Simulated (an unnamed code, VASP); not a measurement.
**Two plane-wave programs on CuH4**

Contents of INCAR:

```
PREC = Accurate ; ENCUT = 820
EDIFF = 1E-7 ; ISMEAR = 0
SIGMA = 0.1 ; LREAL = False
LASPH = True ; NELM = 120
ALGO = Normal ; ISIF = 3
LWAVE = False ; LCHARG = False
GGA = PE ; IBRION = 2
NSW = 90 ; EDIFFG = -0.04
GGA_COMPAT = False ; NELMIN = 4
```

KPOINTS

```
regular mesh
0
Gamma
  4 4 6
```

The input POSCAR:

```
CuH4
1.0
    3.4811870700     -3.4811870700      0.0000000000
    3.4811870700      3.4811870700      0.0000000000
    0.0000000000      0.0000000000      3.2000422800
Cu H
1 4
Direct
    0.0000000000      0.0000000000      0.0000000000
    0.6950000000      0.3050000000      0.0000000000
    0.3050000000      0.6950000000      0.0000000000
    0.8050000000      0.8050000000      0.5000000000
    0.1950000000      0.1950000000      0.5000000000
```

Input for the unnamed code:

```yaml
crystal:
  lattice:
    - [3.48118707, -3.48118707, 0.0]
    - [3.48118707, 3.48118707, 0.0]
    - [0.0, 0.0, 3.20004228]
  atoms:
    - { symbol: Cu, position: [0.0, 0.0, 0.0] }
    - { symbol: H, position: [0.695, 0.305, 0.0] }
    - { symbol: H, position: [0.305, 0.695, 0.0] }
    - { symbol: H, position: [0.805, 0.805, 0.5] }
    - { symbol: H, position: [0.195, 0.195, 0.5] }
basis:
  ecutwfc: 420
kpoints:
  mp_grid: { grid: [4, 4, 6] }
hamiltonian:
  xc: pbe
scf:
  occupations: { method: gaussian, width: 0.1 }
  lower_state_search: "off"
output:
  forces: true
  stress: true
  eigenvalues: true
relax:
  adjacent_minimum: "off"
  f_tol: 0.04
  max_steps: 70
  cell: { stress_tol: 0.4 }
```

Change from the starting cell: ordered vacancies on the cation sites of rutile (Cmmm, No. 65).

Alike in both runs: task relaxation of cell and atoms; functional PBE; k mesh 4 × 4 × 6; occupations gaussian, width 0.1 eV; no spin polarisation.

```csv
,VASP,unnamed code
version,VASP 6.6.1,unnamed code
potentials or method,"VASP PAW PBE potentials, release 64 (Cu_sv_GW, H)","scalar-relativistic, plane waves, PAW"
plane-wave cutoff (eV),820,420
valence electrons in the cell,23,23
```

|  | VASP | unnamed code | unnamed code less VASP |
| --- | --- | --- | --- |
| gap on the k mesh at the Fermi level, each at its own relaxed structure (eV) | none | none | - |
| relaxed volume (Å³/atom) | 11.03 | 9.11 | -1.921 |
| relaxed length of the cell vector where the two differ most in proportion (Å) | 4.957 | 4.354 | -0.6036 |

A gap of «none» marks a metal or a gap that the smearing closes. One of these differences is far larger than is usual between the two programs; its cause wasn't traced.

Noted on VASP's run: the volume moved by over 15 %.

Cost of the runs:

- unnamed code: 15 s of wall time on 1 thread of an Intel Xeon 6975P-C (Granite Rapids), started by `dft run input.yaml --threads 1 --pin off --max-ram 2048MiB --backend cpu --events-out ev --progress --plain --runs-dir out`.

Each run was timed once on a shared host, so it is rough. The unnamed code's time covers its whole relaxation, of 12 steps. The unnamed code was a development build.
